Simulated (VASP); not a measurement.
Crystal: SrO.

```
Sr O
1.0
     4.27003    0.00000    0.00000
    -2.13502    3.69796    0.00000
     0.00000    0.00000    5.14445
Sr O
2 2
Cartesian
  0.0000 2.4653 -0.3215
  2.1350 1.2327 2.2507
  0.0000 2.4653 2.2507
  2.1350 1.2327 4.8229
```

Base run:

- Program: VASP 6.6.1
- Functional: PBE0
- Potentials or basis: VASP PAW PBE potentials, release 64 (Sr_sv, O)
- Cutoff: 520 eV
- k mesh: 6 × 6 × 4
- Occupations: gaussian, width 0.01 eV
- Spin: no spin polarisation

Its results: band gap on the k mesh 4.69 eV; pressure 0.1 GPa.

Q: The run is repeated on the same cell with these changes: functional from PBE0 to r2SCAN0. What comes out?

A: Band gap on the k mesh 4.90 eV; pressure -0.5 GPa.

Caveats: the structure was generated, so it needn't be the stable form of SrO; the PAW data sets were made with another functional, which shifts forces and pressure a little.

Wall-clock times with 4 atoms in the input: PBE0 single point, 27 min; r2SCAN0 single point, 32 min. They ran on 4 MPI ranks of Intel Xeon 6975P-C (Granite Rapids). Each time covers all that its run computed. The hosts were shared with other jobs.
